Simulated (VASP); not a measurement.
# BN (P6_3/mmc) in VASP: further runs

BN is run at these levels: PBEsol; tasks: elastic constants.

Program: VASP 6.6.1. These are calculated values, not measurements. Logs are shortened: lines on timing, memory, paths and dates and some standing lists are left out, and cuts for length are marked.

## Step 1: The cell of the first run

It takes space group P6_3/mmc (No. 194, hexagonal). Conventional cell: a = 2.480 Å, b = 2.480 Å, c = 5.456 Å, α = 90.00°, β = 90.00°, γ = 120.00°. B (site symmetry -6m2) has 3 N at 1.43 Å within 1.9 Å. N (site symmetry -6m2) has 3 B at 1.43 Å within 1.9 Å.

## Step 2: Elastic constants, PBEsol

The input, INCAR:

```
SYSTEM = BN
PREC = Accurate
ENCUT = 600
EDIFF = 1E-8
ISMEAR = 0
SIGMA = 0.01
LREAL = .False.
LASPH = .True.
NELM = 60
ALGO = Normal
ISIF = 3
LWAVE = .False.
LCHARG = .False.
GGA = PS
IBRION = 6
NFREE = 2
POTIM = 0.015
NSW = 1
```

The input, KPOINTS:

```
regular mesh
0
Gamma
  12 12 4
  0 0 0
```

The input, POSCAR:

```
BN
1.0
    2.4801602610      0.0000000000      0.0000000000
   -1.2400801305      2.1478817915      0.0000000000
    0.0000000000      0.0000000000      5.4562130883
B N
2 2
Direct
    0.3333333333      0.6666666667      0.2500000000
    0.6666666667      0.3333333333      0.7500000000
    0.3333333333      0.6666666667      0.7500000000
    0.6666666667      0.3333333333      0.2500000000
```

Potentials or basis: VASP PAW PBE potentials, release 64 (B, N).

Started as:

```bash
$ cat potpaw_PBE.64/B/POTCAR potpaw_PBE.64/N/POTCAR > POTCAR
$ mpirun -np 1 vasp_std > vasp.out
```

OUTCAR:

```text
SYSTEM = BN
   PREC = Accurate
   ENCUT = 600
   EDIFF = 1E-8
   ISMEAR = 0
   LREAL = .False.
   LASPH = .True.
   NELM = 60
   ISIF = 3
   GGA = PS
   IBRION = 6
   NFREE = 2
   POTIM = 0.015
   NSW = 1

 ion  position               nearest neighbor table
   1  0.333  0.667  0.250-   4 1.43   4 1.43   4 1.43
   2  0.667  0.333  0.750-   3 1.43   3 1.43   3 1.43
   3  0.333  0.667  0.750-   2 1.43   2 1.43   2 1.43
   4  0.667  0.333  0.250-   1 1.43   1 1.43   1 1.43

  LATTYP: Found a hexagonal cell.
 ALAT       =     2.4801602610
 C/A-ratio  =     2.1999437593

  Lattice vectors:

 A1 = (   2.4801602610,   0.0000000000,   0.0000000000)
 A2 = (  -1.2400801305,   2.1478817915,   0.0000000000)
 A3 = (   0.0000000000,   0.0000000000,   5.4562130883)

Analysis of symmetry for initial positions (statically):
=====================================================================
 Subroutine PRICEL returns:
 Original cell was already a primitive cell.

 Routine SETGRP: Setting up the symmetry group for a
 hexagonal supercell.

 Subroutine GETGRP returns: Found 24 space group operations
 (whereof 12 operations were pure point group operations)
 out of a pool of 24 trial point group operations.

The static configuration has the point symmetry D_3d.
 The point group associated with its full space group is D_6h.

Analysis of symmetry for dynamics (positions and initial velocities):
=====================================================================
 Subroutine PRICEL returns:
 Original cell was already a primitive cell.

 Routine SETGRP: Setting up the symmetry group for a
 hexagonal supercell.

 Subroutine GETGRP returns: Found 24 space group operations
 (whereof 12 operations were pure point group operations)
 out of a pool of 24 trial point group operations.

The dynamic configuration has the point symmetry D_3d.
 The point group associated with its full space group is D_6h.

 Subroutine INISYM returns: Found 24 space group operations
 (whereof 12 operations are pure point group operations),
 and found     1 'primitive' translations

----------------------------------------------------------------------------------------

                                     Primitive cell

  volume of cell :      29.0657

  direct lattice vectors                    reciprocal lattice vectors
     2.480160261  0.000000000  0.000000000     0.403199751  0.232787485  0.000000000
    -1.240080130  2.147881792  0.000000000     0.000000000  0.465574970  0.000000000
     0.000000000  0.000000000  5.456213088     0.000000000  0.000000000  0.183277299

  length of vectors
     2.480160261  2.480160261  5.456213088     0.465574970  0.465574970  0.183277299

  position of ions in fractional coordinates (direct lattice)
     0.333333333  0.666666667  0.250000000
     0.666666667  0.333333333  0.750000000
     0.333333333  0.666666667  0.750000000
     0.666666667  0.333333333  0.250000000

  ion indices of the primitive-cell ions
   primitive index   ion index
                 1           1
                 2           2
                 3           3
                 4           4
[... 127 lines left out ...]
  Direction    XX          YY          ZZ          XY          YZ          ZX
  --------------------------------------------------------------------------------------
  -------------------------------------------------------------------------------------
  Total        2.7989564      2.7989564      2.6591583      0.0000000     -0.0000000      0.0000000
  in kB      154.2855559    154.2855559    146.5795323      0.0000000     -0.0000000      0.0000000
  external PRESSURE =     151.7168814 kB  Pullay stress =       0.0000000 kB
[... 95 lines left out ...]
  FREE ENERGIE OF THE ION-ELECTRON SYSTEM (eV)
  ---------------------------------------------------
  free  energy   TOTEN  =       -36.2436163811 eV

  energy  without entropy=      -36.2436163811  energy(sigma->0) =      -36.24361638

[... ionic steps 4 to 18 ...]

--------------------------------------- Ionic step       19  -------------------------------------------

 number of electron      15.9999999 magnetization

------------------------ aborting loop because EDIFF is reached ----------------------------------------
[... 71 lines left out ...]
--------------------------------------- Ionic step       21  -------------------------------------------

 number of electron      15.9999998 magnetization

 Free energy of the ion-electron system (eV)
  ---------------------------------------------------
  ext. energy  EPLUGINS =         0.00000000
  ---------------------------------------------------
  free energy    TOTEN  =       -36.30913867 eV

  energy without entropy =      -36.30913867  energy(sigma->0) =      -36.30913867

 E-fermi :   4.3960     XC(G=0): -11.6506

 val. band max:        4.3504436639   @ k =   0.2500   0.2500   0.0000
 cond. band min:       8.1781044054   @ k =   0.5000   0.0000   0.2500
 fundamental gap:      3.8276607415
 Fermi energy:         4.3960187658

 k-point     1 :       0.0000    0.0000    0.0000
  band No.  band energies     occupation
      1     -14.2649      2.00000
      2     -13.1228      2.00000
      3      -3.5016      2.00000
      4       1.5346      2.00000
      5       2.7634      2.00000
      6       2.7634      2.00000
      7       2.9807      2.00000
      8       2.9807      2.00000
      9      11.1068      0.00000
     10      15.6257      0.00000
     11      15.6257      0.00000
     12      16.1458      0.00000
[... 331 lines left out ...]
 k-point    24 :       0.3333    0.0000    0.2500
  band No.  band energies     occupation
      1     -12.0106      2.00000
      2     -11.4064      2.00000
      3      -3.0048      2.00000
      4      -2.6849      2.00000
      5       0.0217      2.00000
      6       0.4232      2.00000
      7       0.6517      2.00000
      8       2.9413      2.00000
      9      10.5695      0.00000
     10      12.4809      0.00000
     11      14.2771      0.00000
     12      14.3419      0.00000

 [... further k-points ...]

------------------------ aborting loop because EDIFF is reached ----------------------------------------

  FORCE on cell =-STRESS in cart. coord.  units (eV):
  Direction    XX          YY          ZZ          XY          YZ          ZX
  --------------------------------------------------------------------------------------
  -------------------------------------------------------------------------------------
  Total        2.7978909      2.7978909      2.6556070      0.0000000      0.0000000      0.0000000
  in kB      154.2268230    154.2268230    146.3837728      0.0000000      0.0000000      0.0000000
  external PRESSURE =     151.6124729 kB  Pullay stress =       0.0000000 kB
[... 19 lines left out ...]
  FREE ENERGIE OF THE ION-ELECTRON SYSTEM (eV)
  ---------------------------------------------------
  free  energy   TOTEN  =       -36.3091386699 eV

  energy  without entropy=      -36.3091386699  energy(sigma->0) =      -36.30913867

 INTERNAL STRAIN TENSORS FROM STRAINED CELLS
 ============================================

 INTERNAL STRAIN TENSOR FOR ION    1 for displacements in x,y,z  (eV/Angst):
          X           Y           Z          XY          YZ          ZX
  --------------------------------------------------------------------------------
  x     0.00000     0.00000     0.00000   -15.53665    -0.00000     0.00000
  y   -15.58186    15.63327    -0.00000    -0.00012     0.00007    -0.00001
  z     0.00000    -0.00000     0.00000     0.00000     0.00113    -0.00000

 INTERNAL STRAIN TENSORS FROM DISPLACED ATOMS
 ============================================

 INTERNAL STRAIN TENSOR FOR ION    1 for displacements in x,y,z  (eV/Angst):
          X           Y           Z          XY          YZ          ZX
  --------------------------------------------------------------------------------
  x     0.00000     0.00000     0.00000   -15.55729     0.00000     0.00000
  y   -15.55729    15.55729    -0.00000     0.00000     0.00000     0.00000
  z     0.00000     0.00000     0.00000     0.00000     0.00000     0.00000

 INTERNAL STRAIN TENSOR FOR ION    4 for displacements in x,y,z  (eV/Angst):
          X           Y           Z          XY          YZ          ZX
  --------------------------------------------------------------------------------
  x     0.00000    -0.00000     0.00000    16.61575     0.00000     0.00000
  y    16.61575   -16.61575     0.00000     0.00000     0.00000     0.00000
  z    -0.00000    -0.00000    -0.00000     0.00000     0.00000     0.00000

 Eigenvectors and eigenvalues of the dynamical matrix
 ----------------------------------------------------

   1 f  =   42.476556 THz   266.888070 2PiTHz 1416.865384 cm-1   175.668840 meV
             X         Y         Z           dx          dy          dz
     -0.000000  1.431921  1.364053    -0.000004    0.528218   -0.000000
      1.240080  0.715961  4.092160     0.000004   -0.528218    0.000000
     -0.000000  1.431921  4.092160    -0.000004    0.470091   -0.000000
      1.240080  0.715961  1.364053     0.000004   -0.470091    0.000000
[... 71 lines left out ...]
  12 f/i=    0.002365 THz     0.014861 2PiTHz    0.078896 cm-1     0.009782 meV
             X         Y         Z           dx          dy          dz
     -0.000000  1.431921  1.364053    -0.441231   -0.152138    0.000000
      1.240080  0.715961  4.092160    -0.441231   -0.152138    0.000000
     -0.000000  1.431921  4.092160    -0.502182   -0.173155    0.000000
      1.240080  0.715961  1.364053    -0.502182   -0.173155    0.000000

--------------------------------------------------------------------------------------------------------

 ELASTIC MODULI CONTR FROM IONIC RELAXATION (kBar)
 Direction    XX          YY          ZZ          XY          YZ          ZX
 --------------------------------------------------------------------------------
 XX        -696.3215    696.3215      0.0000     -0.0000      0.0000      0.0000
 YY         696.3215   -696.3215     -0.0000      0.0000      0.0000      0.0000
 ZZ           0.0000     -0.0000     -0.0000      0.0000      0.0000      0.0000
 XY          -0.0000      0.0000      0.0000   -696.3215      0.0000      0.0000
 YZ           0.0000      0.0000      0.0000      0.0000      0.0000      0.0000
 ZX           0.0000      0.0000      0.0000      0.0000      0.0000      0.0000
 --------------------------------------------------------------------------------

 TOTAL ELASTIC MODULI (kBar)
 Direction    XX          YY          ZZ          XY          YZ          ZX
 --------------------------------------------------------------------------------
 XX       11007.0637   2813.8951    201.6113     -0.0000      0.0000      0.0000
 YY        2813.8951  11007.0637    201.6113      0.0000     -0.0000      0.0000
 ZZ         201.6113    201.6113   1177.4695      0.0000     -0.0000      0.0000
 XY          -0.0000      0.0000      0.0000   4096.5843     -0.0000      0.0000
 YZ          -0.0000     -0.0000      0.0000     -0.0000    249.3003      0.0000
 ZX           0.0000      0.0000      0.0000      0.0000      0.0000    249.3028
 --------------------------------------------------------------------------------
```

Wall time 8 min (1 thread of Intel Xeon Platinum 8488C (Sapphire Rapids), shared host); peak memory 0.3 GiB.

What came out:

```
Voigt bulk modulus                                      : 344 GPa
Highest phonon frequency at Γ, LO-TO splitting left out : 1417 cm⁻¹
```

Phonon frequencies in cm⁻¹ (negative: imaginary):
```csv
q point,frequencies
"(0.000, 0.000, 0.000)",0 0 0 114 114 277 604 778 1411 1411 1417 1417
```

Elastic tensor in Voigt notation (GPa, in the Cartesian axes of the cell as first typed):
```
1116  297   35    0    0    0
 297 1116   35    0    0    0
  35   35  132    0    0    0
   0    0    0   25    0    0
   0    0    0    0   25    0
   0    0    0    0    0  410
```

Clamped-ion elastic tensor (GPa):
```
1186  227   35    0    0    0
 227 1186   35    0    0    0
  35   35  132    0    0    0
   0    0    0   25    0    0
   0    0    0    0   25    0
   0    0    0    0    0  479
```

On the elastic constants: the pressures along x, y and z are 15.4, 15.4 and 14.7 GPa, from the first "in kB" line of OUTCAR. With IBRION = 6, VASP's tables follow a convention in which the nine constants of the upper-left block (C11, C12, …, C33) lack the cell's pressure, while stability, moduli and sound speeds follow from the slopes of stress against strain, which include it. So each of those nine had the mean of the pressures along its two axes added, and the others, such as C44, are unchanged. For a stress that isn't hydrostatic this is approximate, and the constants may still be off by about 0.77 GPa. That makes C11 1116 GPa in place of 1101, and the Voigt bulk modulus 344 GPa in place of 329. The table in the OUTCAR excerpt is as VASP printed it.

Caveat: the cell is under stress, which shifts elastic constants; the PAW data sets were made with another functional, which shifts forces and pressure a little.

## Step 3: Elastic constants, PBEsol

This run uses another cell than the first one, of 8.45 Å³/atom.

The input, INCAR:

```
PREC = Accurate
ENCUT = 600
EDIFF = 1E-8
ISMEAR = 0
SIGMA = 0.01
LREAL = False
LASPH = True
NELM = 80
ALGO = Normal
ISIF = 3
LWAVE = False
LCHARG = False
GGA = PS
NBANDS = 16
IBRION = 6
NFREE = 2
POTIM = 0.015
NSW = 1
```

The input, KPOINTS:

```
Automatic mesh
0
Gamma
  12 12 4
```

The input, POSCAR:

```
BN
1.0
    2.4984625992      0.0000000000      0.0000000000
   -1.2492312996      2.1637320813      0.0000000000
    0.0000000000      0.0000000000      6.2492234470
B N
2 2
Direct
    0.3333333333      0.6666666667      0.2500000000
    0.6666666667      0.3333333333      0.7500000000
    0.3333333333      0.6666666667      0.7500000000
    0.6666666667      0.3333333333      0.2500000000
```

Potentials or basis: VASP PAW PBE potentials, release 64 (B, N).

Started as:

```bash
$ cat potpaw_PBE.64/B/POTCAR potpaw_PBE.64/N/POTCAR > POTCAR
$ mpirun -np 1 vasp_std > vasp.out
```

Wall time 14 min (1 thread of Intel Xeon Platinum 8488C (Sapphire Rapids), shared host); peak memory 0.36 GiB.

It converged, with:

| Quantity | Value |
| --- | --- |
| Voigt bulk modulus | 268 GPa |
| Highest phonon frequency at Γ, LO-TO splitting left out | 1374 cm⁻¹ |

Phonon frequencies in cm⁻¹ (negative: imaginary):
```
              q point                                  frequencies
(0.000, 0.000, 0.000)  0 0 0 61 61 150 719 789 1374 1374 1374 1374
```

Elastic tensor in Voigt notation (GPa, in the Cartesian axes of the cell as first typed):
```
944 228   6   0   0   0
228 944   6   0   0   0
  6   6  45   0   0   0
  0   0   0   7   0   0
  0   0   0   0   7   0
  0   0   0   0   0 358
```

Clamped-ion elastic tensor (GPa):
```
988 184   6   0   0   0
184 988   6   0   0   0
  6   6  45   0   0   0
  0   0   0   7   0   0
  0   0   0   0   7   0
  0   0   0   0   0 402
```

On the elastic constants: here the pressures along x, y and z are 3.3, 3.3 and 2.7 GPa, so each of the nine constants of the upper-left block (C11, C12, …, C33) had the mean of the pressures along its two axes added. For a stress that isn't hydrostatic this is approximate, and the constants may still be off by about 0.62 GPa. That makes C11 944 GPa in place of 940, and the Voigt bulk modulus 268 GPa in place of 265.

Caveat: the cell is under stress, which shifts elastic constants; the PAW data sets were made with another functional, which shifts forces and pressure a little; this functional lacks dispersion, which binds layers or chains, so the pressure and a relaxed spacing across them are unreliable.
